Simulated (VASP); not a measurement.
# Be (Fm-3m) in VASP: a series of runs

The runs below take Be through relaxation of cell and atoms, single point, with PBE.

All numbers are computed with VASP 6.6.1; they aren't measurements. Logs are shortened: lines on timing, memory, paths and dates and some standing lists are left out, and cuts for length are marked.

**1. The cell of the first run**

Symmetry: Fm-3m, No. 225, cubic system. The conventional cell has a = 3.156 Å, b = 3.156 Å, c = 3.156 Å, α = 90.00°, β = 90.00°, γ = 90.00°. Be (site symmetry m-3m) has 12 Be at 2.23 Å within 3.0 Å.

This isn't the form of Be at room conditions, which is hcp.

**2. Relaxation of cell and atoms, PBE**

Input file INCAR:

```
  PREC = Accurate
  ENCUT = 600
  EDIFF = 1E-6
  ISMEAR = 0
  SIGMA = 0.1
  LREAL = F
  LASPH = T
  NELM = 80
  ALGO = Normal
  ISIF = 3
  LWAVE = F
  LCHARG = F
  GGA = PE
  IBRION = 2
  NSW = 100
  EDIFFG = -0.01
```

Input file KPOINTS:

```
regular mesh
0
Gamma
  30 30 30
```

Input file POSCAR:

```
Be
1.0
    0.0000000000      1.5779155987      1.5779155987
    1.5779155987      0.0000000000      1.5779155987
    1.5779155987      1.5779155987      0.0000000000
Be
1
Direct
    0.0000000000      0.0000000000      0.0000000000
```

Potentials or basis: VASP PAW PBE potentials, release 64 (Be).

The run is started by

```bash
> cat potpaw_PBE.64/Be/POTCAR > POTCAR
> mpirun -np 1 vasp_std > vasp.out
```

OUTCAR:

```text
PREC = Accurate
   ENCUT = 600
   EDIFF = 1E-6
   ISMEAR = 0
   LREAL = F
   LASPH = T
   NELM = 80
   ISIF = 3
   GGA = PE
   IBRION = 2
   NSW = 100
   EDIFFG = -0.01

 ion  position               nearest neighbor table
   1  0.000  0.000  0.000-

  LATTYP: Found a face centered cubic cell.
 ALAT       =     3.1558311974

  Lattice vectors:

 A1 = (   0.0000000000,   1.5779155987,   1.5779155987)
 A2 = (   1.5779155987,   0.0000000000,   1.5779155987)
 A3 = (   1.5779155987,   1.5779155987,   0.0000000000)

Analysis of symmetry for initial positions (statically):
=====================================================================
 Subroutine PRICEL returns:
 Original cell was already a primitive cell.

 Routine SETGRP: Setting up the symmetry group for a
 face centered cubic supercell.

 Subroutine GETGRP returns: Found 48 space group operations
 (whereof 48 operations were pure point group operations)
 out of a pool of 48 trial point group operations.

The static configuration has the point symmetry O_h .

Analysis of symmetry for dynamics (positions and initial velocities):
=====================================================================
 Subroutine PRICEL returns:
 Original cell was already a primitive cell.

 Routine SETGRP: Setting up the symmetry group for a
 face centered cubic supercell.

 Subroutine GETGRP returns: Found 48 space group operations
 (whereof 48 operations were pure point group operations)
 out of a pool of 48 trial point group operations.

The dynamic configuration has the point symmetry O_h .

 Subroutine INISYM returns: Found 48 space group operations
 (whereof 48 operations are pure point group operations),
 and found     1 'primitive' translations

----------------------------------------------------------------------------------------

                                     Primitive cell

  volume of cell :       7.8574

  direct lattice vectors                    reciprocal lattice vectors
[... 141 lines left out ...]
  --------------------------------------------------------------------------------------
  -------------------------------------------------------------------------------------
  Total        0.0120845      0.0120845      0.0120845      0.0000000      0.0000000     -0.0000000
  in kB        2.4640970      2.4640970      2.4640970      0.0000000      0.0000000     -0.0000000
  external PRESSURE =       2.4640970 kB  Pullay stress =       0.0000000 kB

 VOLUME and BASIS-vectors are now :
 -----------------------------------------------------------------------------
  energy-cutoff  :      600.00
  volume of cell :        7.86
      direct lattice vectors                 reciprocal lattice vectors
     0.000000000  1.577915599  1.577915599    -0.316873729  0.316873729  0.316873729
     1.577915599  0.000000000  1.577915599     0.316873729 -0.316873729  0.316873729
     1.577915599  1.577915599  0.000000000     0.316873729  0.316873729 -0.316873729

 POSITION                                       TOTAL-FORCE (eV/Angst)
 -----------------------------------------------------------------------------------
      0.00000      0.00000      0.00000         0.000000      0.000000      0.000000
 -----------------------------------------------------------------------------------
    total drift:                               -0.000000     -0.000000     -0.000000

  FREE ENERGIE OF THE ION-ELECTRON SYSTEM (eV)
  ---------------------------------------------------
  free  energy   TOTEN  =        -3.6860965580 eV

  energy  without entropy=       -3.6856309517  energy(sigma->0) =       -3.68586375

--------------------------------------- Ionic step        2  -------------------------------------------

 number of electron       2.0000000 magnetization

 Free energy of the ion-electron system (eV)
  ---------------------------------------------------
  ext. energy  EPLUGINS =         0.00000000
  ---------------------------------------------------
  free energy    TOTEN  =        -3.68610989 eV

  energy without entropy =       -3.68563150  energy(sigma->0) =       -3.68587069

 E-fermi :   7.5740     XC(G=0): -10.6247

 val. band max:        7.5716118338   @ k =   0.5000   0.0000   0.0000
 cond. band min:       7.5897710511   @ k =  -0.3667   0.3333   0.0000
 fundamental gap:      0.0181592173
 Fermi energy:         7.5740208513

 k-point     1 :       0.0000    0.0000    0.0000
  band No.  band energies     occupation
      1      -4.3180      2.00000
      2      27.0048      0.00000
      3      27.0048      0.00000
      4      27.0048      0.00000
      5      36.6794      0.00000
[... 177 lines left out ...]
 k-point    24 :       0.2667    0.0333    0.0000
  band No.  band energies     occupation
      1      -2.1256      2.00000
      2      16.4679      0.00000
      3      24.3072      0.00000
      4      25.5094      0.00000
      5      35.1224      0.00000

 [... further k-points ...]

------------------------ aborting loop because EDIFF is reached ----------------------------------------

  FORCE on cell =-STRESS in cart. coord.  units (eV):
  Direction    XX          YY          ZZ          XY          YZ          ZX
  --------------------------------------------------------------------------------------
  -------------------------------------------------------------------------------------
  Total        0.0026861      0.0026861      0.0026861     -0.0000000     -0.0000000      0.0000000
  in kB        0.5467595      0.5467595      0.5467595     -0.0000000     -0.0000000      0.0000000
  external PRESSURE =       0.5467595 kB  Pullay stress =       0.0000000 kB

 VOLUME and BASIS-vectors are now :
 -----------------------------------------------------------------------------
  energy-cutoff  :      600.00
  volume of cell :        7.87
      direct lattice vectors                 reciprocal lattice vectors
     0.000000000  1.578835505  1.578835505    -0.316689103  0.316689103  0.316689103
     1.578835505  0.000000000  1.578835505     0.316689103 -0.316689103  0.316689103
     1.578835505  1.578835505 -0.000000000     0.316689103  0.316689103 -0.316689103

 POSITION                                       TOTAL-FORCE (eV/Angst)
 -----------------------------------------------------------------------------------
      0.00000      0.00000      0.00000         0.000000      0.000000     -0.000000
 -----------------------------------------------------------------------------------
    total drift:                               -0.000000      0.000000     -0.000000

  FREE ENERGIE OF THE ION-ELECTRON SYSTEM (eV)
  ---------------------------------------------------
  free  energy   TOTEN  =        -3.6861098910 eV

  energy  without entropy=       -3.6856314985  energy(sigma->0) =       -3.68587069

 reached required accuracy - stopping structural energy minimisation
```

It took 21 s on 1 thread of Intel Xeon 8481C, shared host; peak memory 0.15 GiB.

Results:

- Free energy: -3.6861 eV
- Relaxed volume: 7.87 Å³/atom
- Relaxed cell: a = 2.233 Å, b = 2.233 Å, c = 2.233 Å, α = 60.00°, β = 60.00°, γ = 60.00°
- Space group after relaxing (to 0.1 Å): Fm-3m (No. 225)
- Energy gained by relaxing: 0.0 meV/atom
- Ionic steps: 2
- Pressure after relaxing: 0.1 GPa
- Band gap on the k mesh: zero (bands 1 and 2 overlap by 0.70 eV)

Final structure:
```
CELL_PARAMETERS angstrom
0.00000 1.57884 1.57884
1.57884 0.00000 1.57884
1.57884 1.57884 0.00000
ATOMIC_POSITIONS crystal
Be 0.00000 0.00000 0.00000
```

**3. Relaxation of cell and atoms, PBE**

This run uses another cell than the first one, of 7.87 Å³/atom.

Input file INCAR:

```
SYSTEM = Be
PREC     = Accurate       ! precision mode
ENCUT    = 600            ! plane-wave cutoff, eV
EDIFF    = 1E-6           ! SCF threshold, eV
ISMEAR   = 0              ! smearing method
SIGMA    = 0.02           ! smearing width, eV
LREAL    = .False.        ! projectors in reciprocal space
LASPH    = .True.         ! aspherical terms in the spheres
NELM     = 100            ! most SCF steps
ALGO     = Normal         ! electronic algorithm
ISIF     = 3              ! what is computed and relaxed
LWAVE    = .False.        ! write WAVECAR
LCHARG   = .False.        ! write CHGCAR
GGA      = PE             ! functional
IBRION   = 2              ! ionic algorithm
NSW      = 100            ! ionic steps
EDIFFG   = -0.01          ! ionic threshold
```

Input file KPOINTS:

```
Automatic mesh
0
Gamma
  20 20 20
  0 0 0
```

Input file POSCAR:

```
Be
1.0
    0.0000000000      1.5790488000      1.5790488000
    1.5790488000      0.0000000000      1.5790488000
    1.5790488000      1.5790488000      0.0000000000
Be
1
Direct
    0.0000000000      0.0000000000      0.0000000000
```

Potentials or basis: VASP PAW PBE potentials, release 64 (Be).

The run is started by

```bash
> cat potpaw_PBE.64/Be/POTCAR > POTCAR
> mpirun -np 1 vasp_std > vasp.out
```

It took 8.1 s on 1 thread of Intel Xeon 8481C, shared host; peak memory 0.12 GiB.

Results (log left out):

```
Free energy             : -3.6859 eV
Pressure after relaxing : -0.1 GPa
Band gap on the k mesh  : zero (bands 1 and 2 overlap by 1.01 eV)
```

Final structure:
```
Be
1.0
     0.00000    1.57905    1.57905
     1.57905    0.00000    1.57905
     1.57905    1.57905    0.00000
Be
1
Direct
  0.00000 0.00000 0.00000
```

Levels at points of the mesh, in eV from the Fermi level:
| k point | band 1 | band 2 | band 3 | band 4 |
| --- | --- | --- | --- | --- |
| (0.00, 0.00, 0.00) | -11.83 | 19.48 | 19.48 | 19.48 |
| (0.50, 0.00, 0.00) | -5.25 | 0.06 | 16.55 | 16.55 |
| (0.50, 0.50, 0.00) | -2.62 | 3.89 | 9.58 | 9.58 |

**4. Single point, PBE**

This run uses another cell than the first one, of 7.87 Å³/atom.

Input file INCAR:

```
PREC     = Accurate       # precision mode
ENCUT    = 520            # plane-wave cutoff, eV
EDIFF    = 1E-6           # SCF threshold, eV
ISMEAR   = 0              # smearing method
SIGMA    = 0.1            # smearing width, eV
LREAL    = F              # projectors in reciprocal space
LASPH    = T              # aspherical terms in the spheres
NELM     = 60             # most SCF steps
ALGO     = Normal         # electronic algorithm
ISIF     = 2              # what is computed and relaxed
LWAVE    = F              # write WAVECAR
LCHARG   = T              # write CHGCAR
GGA      = PE             # functional
LELF     = T              # ELF
LVHAR    = T            
NBANDS   = 7              # bands
```

Input file KPOINTS:

```
regular mesh
0
Gamma
  10 10 10
```

POSCAR is that of step 3.

Potentials or basis: VASP PAW PBE potentials, release 64 (Be).

The run is started by

```bash
> cat potpaw_PBE.64/Be/POTCAR > POTCAR
> mpirun -np 1 vasp_std > vasp.out
```

OUTCAR:

```text
PREC = Accurate
   ENCUT = 520
   EDIFF = 1E-6
   ISMEAR = 0
   LREAL = F
   LASPH = T
   NELM = 60
   ISIF = 2
   GGA = PE

 ion  position               nearest neighbor table
   1  0.000  0.000  0.000-

  LATTYP: Found a face centered cubic cell.
 ALAT       =     3.1580976000

  Lattice vectors:

 A1 = (   0.0000000000,   1.5790488000,   1.5790488000)
 A2 = (   1.5790488000,   0.0000000000,   1.5790488000)
 A3 = (   1.5790488000,   1.5790488000,   0.0000000000)

Analysis of symmetry for initial positions (statically):
=====================================================================
 Subroutine PRICEL returns:
 Original cell was already a primitive cell.

 Routine SETGRP: Setting up the symmetry group for a
 face centered cubic supercell.

 Subroutine GETGRP returns: Found 48 space group operations
 (whereof 48 operations were pure point group operations)
 out of a pool of 48 trial point group operations.

The static configuration has the point symmetry O_h .

Analysis of symmetry for dynamics (positions and initial velocities):
=====================================================================
 Subroutine PRICEL returns:
 Original cell was already a primitive cell.

 Routine SETGRP: Setting up the symmetry group for a
 face centered cubic supercell.

 Subroutine GETGRP returns: Found 48 space group operations
 (whereof 48 operations were pure point group operations)
 out of a pool of 48 trial point group operations.

The dynamic configuration has the point symmetry O_h .

 Subroutine INISYM returns: Found 48 space group operations
 (whereof 48 operations are pure point group operations),
 and found     1 'primitive' translations

----------------------------------------------------------------------------------------

[... 107 lines left out ...]
   IALGO  =     38    algorithm
   IMIX   =      4    mixing-type and parameters
     AMIX     =   0.40;   BMIX     =  1.00
     AMIX_MAG =   1.60;   BMIX_MAG =  1.00
  volume/ion in A,a.u.               =       7.87        53.14
  Fermi-wavevector in a.u.,A,eV,Ry     =   1.036762  1.959197 14.624582  1.074876
  Thomas-Fermi vector in A             =   2.171169
   LORBIT       =      0    0 simple, 1 ext, 2 COOP (PROOUT), +10 PAW based schemes
   GGA     = PE    functional components
   LHFCALC =     F    Hartree Fock is set to
   AEXX    =    0.0000 exact exchange contribution
   IVDW    =     0    specifies the selected vdW correction
   LEPSILON=     F    determine dielectric tensor
   LRPA    =     F    only Hartree local field effects (RPA)
 non-spin polarized calculation
 Gauss-broadening in eV      SIGMA  =   0.10
  energy-cutoff  :      520.00
  volume of cell :        7.87
 maximum number of plane-waves:       222
 NGX is ok and might be reduce to    18

 number of electron       2.0000000 magnetization

 Free energy of the ion-electron system (eV)
  ---------------------------------------------------
  ext. energy  EPLUGINS =         0.00000000
  ---------------------------------------------------
  free energy    TOTEN  =        -3.67923035 eV

  energy without entropy =       -3.67919483  energy(sigma->0) =       -3.67921259

 E-fermi :   7.4052     XC(G=0): -10.6236

 val. band max:        7.2159673692   @ k =  -0.3000   0.5000   0.2000
 cond. band min:       7.5666472914   @ k =   0.5000   0.0000   0.0000
 fundamental gap:      0.3506799222
 Fermi energy:         7.4051569416

 k-point     1 :       0.0000    0.0000    0.0000
  band No.  band energies     occupation
      1      -4.3193      2.00000
      2      26.9935      0.00000
      3      26.9935      0.00000
      4      26.9935      0.00000
      5      36.6686      0.00000
      6      36.6686      0.00000
      7      36.6686      0.00000
[... 221 lines left out ...]
 k-point    24 :       0.4000    0.3000    0.0000
  band No.  band energies     occupation
      1       1.3380      2.00000
      2      15.7028      0.00000
      3      18.1510      0.00000
      4      18.5677      0.00000
      5      26.2196      0.00000
      6      30.4717      0.00000
      7      48.9030      0.00000

 [... further k-points ...]

------------------------ aborting loop because EDIFF is reached ----------------------------------------

  FORCE on cell =-STRESS in cart. coord.  units (eV):
  Direction    XX          YY          ZZ          XY          YZ          ZX
  --------------------------------------------------------------------------------------
  -------------------------------------------------------------------------------------
  Total       -0.0060426     -0.0060426     -0.0060426     -0.0000000      0.0000000      0.0000000
  in kB       -1.2294733     -1.2294733     -1.2294733     -0.0000000      0.0000000      0.0000000
  external PRESSURE =      -1.2294733 kB  Pullay stress =       0.0000000 kB

 VOLUME and BASIS-vectors are now :
 -----------------------------------------------------------------------------
  energy-cutoff  :      520.00
  volume of cell :        7.87
      direct lattice vectors                 reciprocal lattice vectors
     0.000000000  1.579048800  1.579048800    -0.316646325  0.316646325  0.316646325
     1.579048800  0.000000000  1.579048800     0.316646325 -0.316646325  0.316646325
     1.579048800  1.579048800  0.000000000     0.316646325  0.316646325 -0.316646325

 POSITION                                       TOTAL-FORCE (eV/Angst)
 -----------------------------------------------------------------------------------
      0.00000      0.00000      0.00000         0.000000      0.000000      0.000000
 -----------------------------------------------------------------------------------
    total drift:                               -0.000000      0.000000     -0.000000

  FREE ENERGIE OF THE ION-ELECTRON SYSTEM (eV)
  ---------------------------------------------------
  free  energy   TOTEN  =        -3.6792303478 eV

  energy  without entropy=       -3.6791948314  energy(sigma->0) =       -3.67921259
```

OSZICAR:

```text
N       E                     dE             d eps       ncg     rms          rms(c)
DAV:   1    -0.229969323211E+01   -0.22997E+01   -0.12688E+03   686   0.238E+02
DAV:   2    -0.370764162867E+01   -0.14079E+01   -0.13529E+01   924   0.275E+01
DAV:   3    -0.370977350991E+01   -0.21319E-02   -0.21319E-02   763   0.927E-01
DAV:   4    -0.370977381956E+01   -0.30966E-06   -0.30913E-06  1050   0.126E-02
DAV:   5    -0.370977381929E+01    0.27768E-09   -0.14548E-11   763   0.145E-05    0.788E-01
DAV:   6    -0.368779931888E+01    0.21975E-01   -0.26004E-03   756   0.490E-01    0.485E-01
DAV:   7    -0.367923182851E+01    0.85675E-02   -0.24264E-03   742   0.495E-01    0.251E-02
DAV:   8    -0.367923007614E+01    0.17524E-05   -0.23128E-06   819   0.982E-03    0.637E-03
DAV:   9    -0.367923034776E+01   -0.27162E-06   -0.13622E-06   840   0.854E-03
   1 F= -.36792303E+01 E0= -.36792126E+01  d E =-.355163E-04
```

stdout:

```text
POSCAR found type information on POSCAR Be
 POSCAR found :  1 types and       1 ions
 scaLAPACK will be used
 LDA part: xc-table for (Slater+PW92), standard interpolation
 POSCAR, INCAR and KPOINTS ok, starting setup
 FFT: planning ... GRIDC
 FFT: planning ... GRID_SOFT
 FFT: planning ... GRID
 WAVECAR not read
 entering main loop
```

It took 3 s on 1 thread of Intel Xeon 8481C, shared host; peak memory 0.11 GiB.

The run converged, but its numbers aren't listed here, since they failed a check.

Caveat: the mesh shows a gap though the element is a metal.

**5. Single point, PBE**

Input file INCAR:

```
SYSTEM = Be
PREC = Accurate ; ENCUT = 520
EDIFF = 1E-6 ; ISMEAR = 0
SIGMA = 0.2 ; LREAL = .FALSE.
LASPH = .TRUE. ; NELM = 100
ALGO = Normal ; ISIF = 2
LWAVE = .FALSE. ; LCHARG = .TRUE.
GGA = PE ; LELF = .TRUE.
LVHAR = .TRUE. ; NBANDS = 12
```

Input file KPOINTS:

```
Automatic mesh
0
G
  10 6 6
  0 0 0
```

Input file POSCAR:

```
Be
1.0
   -1.5784156353      0.0000000000     -1.5784156353
   -1.5784156353     -3.1568312706      1.5784156353
   -1.5784156353      3.1568312706      1.5784156353
Be
4
Direct
    0.0000000000      0.0000000000      0.0000000000
    0.5000000000      0.5000000000      0.0000000000
    0.5000000000      0.0000000000      0.5000000000
    0.0000000000      0.5000000000      0.5000000000
```

The run is started by

```bash
> cat potpaw_PBE.64/Be/POTCAR > POTCAR
> mpirun -np 1 vasp_std > vasp.out
```

Wall time 9 s (1 thread of Intel Xeon 8481C, shared host); peak memory 0.15 GiB.

The run converged. Its results:

```yaml
Free_energy: -14.7468 eV
Pressure: 0.2 GPa
Band_gap_on_the_k_mesh: zero (bands 4 and 5 overlap by 1.01 eV)
```

Levels at points of the mesh, in eV from the Fermi level:
```
           k point  band 1  band 2  band 3  band 4  band 5  band 6  band 7  band 8  band 9
(0.00, 0.00, 0.00)  -11.85   -5.26   -5.26   -2.64    0.05    0.05    3.88    9.58    9.58
(0.50, 0.00, 0.00)   -6.29   -6.29    1.00    1.00    1.00    1.00    3.17    3.17    4.60
(0.00, 0.50, 0.00)   -9.78   -9.78   -4.35   -4.35    2.69    2.69    9.22    9.22   10.32
(0.50, 0.50, 0.00)   -4.35   -4.35   -4.35   -4.35    2.69    2.69    2.69    2.69   10.32
(0.00, 0.50, 0.50)   -9.06   -9.06   -6.29   -6.29    4.60    4.60    9.71    9.71   12.92
(0.50, 0.50, 0.50)   -5.26   -5.26   -2.64   -2.64    0.05    0.05    3.88    3.88    9.58
```

**6. The runs side by side**

```tsv
task	cell	k mesh	cutoff (eV)	smearing	gap on the mesh (eV)	pressure (GPa)	relaxed volume (Å³/atom)
relaxation of cell and atoms	relaxed from a = 2.232 Å, angles 60.0°, 1 atom, atomic positions A	30 × 30 × 30	600	gaussian 0.1 eV	none	0.1	7.87
relaxation of cell and atoms	relaxed from a = 2.233 Å, angles 60.0°, 1 atom, atomic positions A	20 × 20 × 20	600	gaussian 0.02 eV	none	-0.1	7.87
single point	a = 2.232, b = 3.866, c = 3.866 Å, angles 109.5, 90.0, 90.0°, 4 atoms, atomic positions B	10 × 6 × 6	520	gaussian 0.2 eV	none	0.2	-
```

Alike in all rows: level PBE; potentials or basis VASP PAW PBE potentials, release 64 (Be); no spin polarisation.

Total energies depend on the potentials used, so only differences within one code and one set of settings carry meaning.

The gap in the log of VASP goes by the Fermi energy; the results here count the filled bands.